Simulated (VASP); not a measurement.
Wanted: the native input for a VASP 6.6.1 run.

| Property | Result |
| --- | --- |
| Task | electric field gradients |
| Functional | PBE |
| Potentials or basis | VASP PAW PBE potentials, release 64 (C) |
| Cutoff | 520 eV |
| k mesh | 21 × 21 × 1 |
| Occupations | fermi-dirac, width 0.05 eV |
| Spin | no spin polarisation |
| Dipole correction | yes |
| Further INCAR settings | ALGO = Normal; EDIFF = 1e-08; NBANDS = 11; NELMDL = -8 |

The structure of C lies in POSCAR:

```
C
1.0
    2.4665109626      0.0000000000      0.0000000000
   -1.2332554813      2.1360611523      0.0000000000
    0.0000000000      0.0000000000     16.0000000000
C
2
Direct
    0.3333333333      0.6666666667      0.5000000000
    0.6666666667      0.3333333333      0.5000000000
```

One way to write it, as run:

INCAR

```
  PREC = Accurate
  ENCUT = 520
  EDIFF = 1E-8
  ISMEAR = -1
  SIGMA = 0.05
  LREAL = F
  LASPH = T
  NELM = 120
  ALGO = Normal
  ISIF = 2
  LWAVE = F
  LCHARG = F
  LDIPOL = T
  IDIPOL = 3
  DIPOL = 0.5 0.5 0.500
  GGA = PE
  LEFG = T
  NBANDS = 11
  GGA_COMPAT = F
  NELMDL = -8
```

KPOINTS

```
Automatic mesh
0
Gamma
  21 21 1
```

Potentials or basis: VASP PAW PBE potentials, release 64 (C).

The run is started by

```bash
$ cat potpaw_PBE.64/C/POTCAR > POTCAR
$ mpirun -np 1 vasp_std > vasp.out
```

Results of the run:

```json
{
  "Band gap on the k mesh": "zero (filled and empty bands touch)",
  "Largest electric field gradient by atom": "C +30.6 V/Å²"
}
```

Caveat: without QUAD_EFG the Cq values of the log hold for a quadrupole moment of 1 mb, not for the nuclei.

It took 74 s on 1 thread of Intel(R) Xeon(R) Processor (Emerald Rapids), on a shared host, peak memory 0.19 GiB.
